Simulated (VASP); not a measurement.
# BaTiO3 (a cell with a defect) in VASP: further runs, part 2 of 2

VASP 6.6.1. The steps go on from the part before.

## (3) Single point, r2SCAN

POSCAR

```
BaTiO3
1.0
    7.9404200000      0.0000000000      0.0000000000
    0.0000000000      7.9404200000      0.0000000000
    0.0000000000      0.0000000000      7.9404200000
Ti Ba O
8 8 24
Direct
    0.0854870000      0.0849580000      0.9792930000
    0.2737020000      0.2711150000      0.7466310000
    0.2535960000      0.7607280000      0.2581040000
    0.2558910000      0.7527020000      0.7653510000
    0.7515880000      0.2534630000      0.2554710000
    0.7559290000      0.2579960000      0.7672070000
    0.7619160000      0.7656560000      0.2512830000
    0.7557370000      0.7582810000      0.7655900000
    0.9824560000      0.9850770000      0.5182000000
    0.9963190000      0.5135520000      0.0038870000
    0.9889260000      0.5210130000      0.5067120000
    0.5107020000      0.9994660000      0.0048840000
    0.5156790000      0.9971130000      0.5090450000
    0.5047260000      0.5055680000      0.0131140000
    0.5148810000      0.5159080000      0.4978450000
    0.2292160000      0.2515970000      0.2919630000
    0.2522630000      0.2526780000      0.9825600000
    0.2325160000      0.1643560000      0.5607270000
    0.2540970000      0.7070240000      0.9851310000
    0.2494610000      0.7882960000      0.4942350000
    0.7130350000      0.2563040000      0.9863220000
    0.7877220000      0.2523180000      0.4910210000
    0.7432610000      0.7452740000      0.0011380000
    0.7431510000      0.7437490000      0.5014060000
    0.9644840000      0.1987750000      0.1442090000
    0.9950850000      0.2318030000      0.7910920000
    0.9889670000      0.7501240000      0.2598710000
    0.9913850000      0.7412140000      0.7494830000
    0.5255620000      0.2416810000      0.2582180000
    0.5038500000      0.2531590000      0.7302160000
    0.4920160000      0.7628420000      0.2478530000
    0.4948610000      0.7484110000      0.7495660000
    0.2032220000      0.9721510000      0.1489240000
    0.2273790000      0.9836300000      0.8080080000
    0.2381420000      0.5372500000      0.2598190000
    0.2471990000      0.4977810000      0.7124270000
    0.7436320000      0.9926470000      0.2606820000
    0.7432510000      0.9940780000      0.7516460000
    0.7603110000      0.4926690000      0.2464480000
    0.7500250000      0.4960990000      0.7497920000
```

INCAR.step1

```
PREC = Accurate ; ENCUT = 520
ISMEAR = -1 ; SIGMA = 0.05
LREAL = Auto ; LASPH = T
NELM = 80 ; ISYM = 0
NBANDS = 186 ; GGA = PE
ALGO = Normal ; EDIFF = 1E-4
LWAVE = T ; LCHARG = F
```

INCAR.step2

```
PREC = Accurate ; ENCUT = 520
EDIFF = 1E-7 ; ISMEAR = -1
SIGMA = 0.05 ; LREAL = Auto
LASPH = T ; NELM = 80
ALGO = Normal ; ISIF = 2
LWAVE = F ; LCHARG = F
METAGGA = R2SCAN ; LMIXTAU = T
ISYM = 0 ; NBANDS = 186
ISTART = 1
```

KPOINTS

```
Automatic mesh
0
Gamma
  1 1 1
  0.25 0.25 0.25
```

Potentials or basis: VASP PAW PBE potentials, release 64 (Ti_sv, Ba_sv, O).

Run with:

```
$ cat potpaw_PBE.64/Ti_sv/POTCAR potpaw_PBE.64/Ba_sv/POTCAR potpaw_PBE.64/O/POTCAR > POTCAR
$ cp INCAR.step1 INCAR
$ mpirun -np 1 vasp_std > vasp.out
$ cp INCAR.step2 INCAR
$ mpirun -np 1 vasp_std > vasp.out
```

OUTCAR:

```text
PREC = Accurate
   ENCUT = 520
   EDIFF = 1E-7
   ISMEAR = -1
   LREAL = Auto
   LASPH = T
   NELM = 80
   ISIF = 2
   METAGGA = R2SCAN
   ISYM = 0
   ISTART = 1

 ion  position               nearest neighbor table
   1  0.085  0.085  0.979-  25 1.86  33 1.87  17 1.88  34 1.94  26 2.03   2 2.80  16 3.04  12 3.45
                            10 3.48   9 3.83
   2  0.274  0.271  0.747-  18 1.73  36 1.83  30 1.84  17 1.89  26 2.26  34 2.36   1 2.80  14 3.36
                            15 3.37  13 3.46  12 3.52  11 3.56  10 3.57  16 3.63   9 3.71
   3  0.254  0.761  0.258-  35 1.78  20 1.89  31 1.89  33 1.93  27 2.10  19 2.21  15 3.42  12 3.44
                            13 3.44  14 3.44  11 3.45   9 3.47  10 3.48
   4  0.256  0.753  0.765-  19 1.78  34 1.88  32 1.90  36 2.07  28 2.11  20 2.17  10 3.38  12 3.40
                            14 3.41   9 3.46  11 3.48  13 3.49  15 3.50
   5  0.752  0.253  0.255-  29 1.80  22 1.89  39 1.90  25 1.96  37 2.07  21 2.16  14 3.40  15 3.40
                            12 3.42  13 3.42  10 3.47  11 3.47   9 3.50  16 3.80
   6  0.756  0.258  0.767-  21 1.77  40 1.90  26 1.92  30 2.02  38 2.10  22 2.21  10 3.36  12 3.40
                            14 3.41   9 3.44  11 3.47  13 3.48  15 3.53
   7  0.762  0.766  0.251-  27 1.81  37 1.81  23 2.00  24 2.00  31 2.14  39 2.17   9 3.25  11 3.34
                            12 3.35  10 3.37  13 3.37  15 3.41  14 3.47
   8  0.756  0.758  0.766-  23 1.88  38 1.88  28 1.88  32 2.08  40 2.09  24 2.10   9 3.22  10 3.32
                            12 3.33  11 3.35  13 3.37  14 3.44  15 3.45
   9  0.982  0.985  0.518-  18 2.47  22 2.63  20 2.64  38 2.65  28 2.67  24 2.70  27 2.77  37 2.79
                            26 2.92  34 3.01   8 3.22   7 3.25  16 3.40   6 3.44   4 3.46   3 3.47
  10  0.996  0.514  0.004-  19 2.56  39 2.69  28 2.71  23 2.72  25 2.75  27 2.77  35 2.80  26 2.80
                            40 2.81  17 2.91  21 3.04  36 3.06   8 3.32   6 3.36   7 3.37   4 3.38
  11  0.989  0.521  0.507-  28 2.60  36 2.63  24 2.63  22 2.67  27 2.67  40 2.71  39 2.76  35 2.79
                            20 2.97  26 3.22  16 3.34   7 3.34   8 3.35   3 3.45   5 3.47   6 3.47
  12  0.511  0.999  0.005-  21 2.60  31 2.70  33 2.70  38 2.73  23 2.74  34 2.74  37 2.75  29 2.79
                            32 2.85  17 2.88  30 2.97  19 3.09   8 3.33   7 3.35   4 3.40   6 3.40
  13  0.516  0.997  0.509-  38 2.64  18 2.64  37 2.68  30 2.69  20 2.69  24 2.70  32 2.75  29 2.78
                            31 2.79  22 2.97  34 3.30   8 3.37   7 3.37   5 3.42   3 3.44   2 3.46
  14  0.505  0.506  0.013-  19 2.56  21 2.59  23 2.69  39 2.75  31 2.77  32 2.85  17 2.85  40 2.86
[... 15 lines left out ...]
  27  0.989  0.750  0.260-   7 1.81   3 2.10  11 2.67  10 2.77   9 2.77
  28  0.991  0.741  0.749-   8 1.88   4 2.11  11 2.60   9 2.67  10 2.71
  29  0.526  0.242  0.258-   5 1.80  16 2.37  13 2.78  12 2.79  14 2.86  15 2.89
  30  0.504  0.253  0.730-   2 1.84   6 2.02  13 2.69  15 2.79  12 2.97  14 3.01
  31  0.492  0.763  0.248-   3 1.89   7 2.14  12 2.70  14 2.77  13 2.79  15 2.80
  32  0.495  0.748  0.750-   4 1.90   8 2.08  15 2.73  13 2.75  12 2.85  14 2.85
  33  0.203  0.972  0.149-   1 1.87   3 1.93  16 2.50  12 2.70
  34  0.227  0.984  0.808-   4 1.88   1 1.94   2 2.36  12 2.74   9 3.01  13 3.30
  35  0.238  0.537  0.260-   3 1.78  16 2.28  11 2.79  10 2.80  14 2.90  15 2.90
  36  0.247  0.498  0.712-   2 1.83   4 2.07  11 2.63  15 2.73  10 3.06  14 3.14
  37  0.744  0.993  0.261-   7 1.81   5 2.07  13 2.68  12 2.75   9 2.79
  38  0.743  0.994  0.752-   8 1.88   6 2.10  13 2.64   9 2.65  12 2.73
  39  0.760  0.493  0.246-   5 1.90   7 2.17  10 2.69  14 2.75  11 2.76  15 2.80
  40  0.750  0.496  0.750-   6 1.90   8 2.09  11 2.71  15 2.74  10 2.81  14 2.86

IMPORTANT INFORMATION: All symmetrisations will be switched off!
NOSYMM: (Re-)initialisation of all symmetry stuff for point group C_1.

----------------------------------------------------------------------------------------

                                     Primitive cell

  volume of cell :     500.6456

  direct lattice vectors                    reciprocal lattice vectors
     7.940420000  0.000000000  0.000000000     0.125937923  0.000000000  0.000000000
     0.000000000  7.940420000  0.000000000     0.000000000  0.125937923  0.000000000
     0.000000000  0.000000000  7.940420000     0.000000000  0.000000000  0.125937923

  length of vectors
     7.940420000  7.940420000  7.940420000     0.125937923  0.125937923  0.125937923

[... 132 lines left out ...]
   LASPH  =      T    aspherical Exc in radial PAW
   ENCUT  =  520.0 eV  38.22 Ry    6.18 a.u.  14.76 14.76 14.76*2*pi/ulx,y,z
   NELM   =     80;   NELMIN=  2; NELMDL=  0     # of ELM steps
   EDIFF  = 0.1E-06   stopping-criterion for ELM
   LREAL  =      T    real-space projection
   EDIFFG = 0.1E-05   stopping-criterion for IOM
   NSW    =      0    number of steps for IOM
   IBRION =     -1    ionic relax: 0-MD 1-quasi-New 2-CG
   NFREE  =      0    steps in history (QN), initial steepest desc. (CG)
   ISIF   =      2    stress and relaxation
   ISYM   =      0    0-nonsym 1-usesym 2-fastsym
   POTIM  = 0.5000    time-step for ionic-motion
   TEBEG  =    0.0;   TEEND  =   0.0 temperature during run
   PSTRESS=    0.0 pullay stress
   NELECT =     320.0000    total number of electrons
   NUPDOWN=      -1.0000    fix difference up-down
   EMIN   =  10.00;   EMAX   =-10.00  energy-range for DOS
   EFERMI =   0.00;   METHOD = LEGACY
   ISMEAR =    -1;   SIGMA  =   0.05  broadening in eV -4-tet -1-fermi 0-gaus
   EFERMI_NEDOS =   21; number of points for ismear=-14 and -15
   IALGO  =     38    algorithm
   IMIX   =      4    mixing-type and parameters
     AMIX     =   0.40;   BMIX     =  1.00
     AMIX_MAG =   1.60;   BMIX_MAG =  1.00
  volume/ion in A,a.u.               =      12.52        84.46
  Fermi-wavevector in a.u.,A,eV,Ry     =   1.410202  2.664896 27.057496  1.988670
  Thomas-Fermi vector in A             =   2.532180
   LORBIT       =      0    0 simple, 1 ext, 2 COOP (PROOUT), +10 PAW based schemes
   METAGGA = R2SCAN    functional components
   LHFCALC =     F    Hartree Fock is set to
   AEXX    =    0.0000 exact exchange contribution
   IVDW    =     0    specifies the selected vdW correction
   LEPSILON=     F    determine dielectric tensor
   LRPA    =     F    only Hartree local field effects (RPA)
 non-spin polarized calculation
  energy-cutoff  :      520.00
  volume of cell :      500.65
 maximum number of plane-waves:     13475
   NGX = 29   NGY = 29   NGZ = 29

 number of electron     319.9999989 magnetization

 Free energy of the ion-electron system (eV)
  ---------------------------------------------------
  ext. energy  EPLUGINS =         0.00000000
  ---------------------------------------------------
  free energy    TOTEN  =      -584.54878724 eV

  energy without entropy =     -584.54878724  energy(sigma->0) =     -584.54878724

 E-fermi :   5.0045     XC(G=0): -11.9792

 val. band max:        3.7516579235   @ k =   0.2500   0.2500   0.2500
 cond. band min:       6.7137103453   @ k =   0.2500   0.2500   0.2500
 fundamental gap:      2.9620524218
 Fermi energy:         5.0044743634

 k-point     1 :       0.2500    0.2500    0.2500
  band No.  band energies     occupation
      1     -55.1222      2.00000
      2     -54.8066      2.00000
      3     -54.5984      2.00000
      4     -54.5501      2.00000
      5     -54.4471      2.00000
      6     -54.2908      2.00000
[... 689 lines left out ...]
    171       7.8746      0.00000
    172       7.9124      0.00000
 [bands above 172 left out]

------------------------ aborting loop because EDIFF is reached ----------------------------------------

  FORCE on cell =-STRESS in cart. coord.  units (eV):
  Direction    XX          YY          ZZ          XY          YZ          ZX
  --------------------------------------------------------------------------------------
  -------------------------------------------------------------------------------------
  Total       55.3540381     58.6618391     56.1687711      5.6106029     -2.6916298      2.4094454
  in kB      177.1452317    187.7309306    179.7525586     17.9551771     -8.6138139      7.7107612
  external PRESSURE =     181.5429070 kB  Pullay stress =       0.0000000 kB

 VOLUME and BASIS-vectors are now :
 -----------------------------------------------------------------------------
  energy-cutoff  :      520.00
  volume of cell :      500.65
      direct lattice vectors                 reciprocal lattice vectors
     7.940420000  0.000000000  0.000000000     0.125937923  0.000000000  0.000000000
     0.000000000  7.940420000  0.000000000     0.000000000  0.125937923  0.000000000
     0.000000000  0.000000000  7.940420000     0.000000000  0.000000000  0.125937923

 POSITION                                       TOTAL-FORCE (eV/Angst)
 -----------------------------------------------------------------------------------
      0.67880      0.67460      7.77600        -0.167502     -0.187021     -0.065891
      2.17331      2.15277      5.92856        -0.146052     -0.130878      0.013850
      2.01366      6.04050      2.04945        -0.181626      0.013153     -0.172927
      2.03188      5.97677      6.07721        -0.148172     -0.052489     -0.042261
      5.96792      2.01260      2.02855         0.036406     -0.164008     -0.203921
      6.00239      2.04860      6.09195        -0.090932     -0.128044     -0.116997
[... 32 lines left out ...]
      6.03719      3.91200      1.95690         0.004041      0.064754      0.042248
      5.95551      3.93923      5.95366         0.012717      0.082138      0.082562
 -----------------------------------------------------------------------------------
    total drift:                                0.021048      0.007226     -0.014882

  FREE ENERGIE OF THE ION-ELECTRON SYSTEM (eV)
  ---------------------------------------------------
  free  energy   TOTEN  =      -584.5487872373 eV

  energy  without entropy=     -584.5487872372  energy(sigma->0) =     -584.54878724
```

Wall time 56 min (1 thread of Intel Xeon Platinum 8259CL at 2.50GHz (Skylake/Cascade Lake), shared host); peak memory 0.7 GiB.

Results:

```yaml
Free_energy: -584.5488 eV
Pressure: 18.2 GPa
Largest_force: 0.658 eV/Å
Band_gap_on_the_k_mesh: 2.96 eV
```

Forces on the atoms (eV/Å):
```
Ti  -0.168 -0.187 -0.066
Ti  -0.146 -0.131  0.014
Ti  -0.182  0.013 -0.173
Ti  -0.148 -0.052 -0.042
Ti   0.036 -0.164 -0.204
Ti  -0.091 -0.128 -0.117
Ti  -0.087 -0.090 -0.144
Ti  -0.129 -0.105 -0.068
Ba   0.009  0.081 -0.175
Ba   0.014 -0.087 -0.049
Ba   0.092 -0.226 -0.030
Ba  -0.049  0.013 -0.061
Ba  -0.095  0.001 -0.034
Ba  -0.100 -0.095 -0.049
Ba  -0.149 -0.160 -0.117
Ba  -0.180 -0.094  0.027
O    0.110  0.073 -0.270
O    0.211  0.145  0.606
O    0.008  0.161  0.003
O    0.063 -0.107  0.086
O    0.146 -0.008  0.037
O   -0.093  0.048  0.088
O    0.090  0.097  0.071
O    0.042  0.060  0.075
O   -0.167 -0.056  0.030
O    0.039 -0.057  0.013
O    0.070  0.089 -0.044
O    0.089  0.140  0.131
O    0.264  0.052 -0.011
O    0.053  0.056  0.042
O    0.077 -0.002  0.043
O    0.086  0.026  0.083
O   -0.039 -0.134  0.060
O   -0.081  0.026 -0.014
O    0.112  0.444 -0.038
O    0.067  0.043  0.071
O    0.082  0.067 -0.019
O    0.126  0.100  0.121
O    0.004  0.065  0.042
O    0.013  0.082  0.083
```

Caveat: the PAW data sets were made with another functional, which shifts forces and pressure a little; spin-orbit coupling is left out, which moves the levels of the heavy elements.
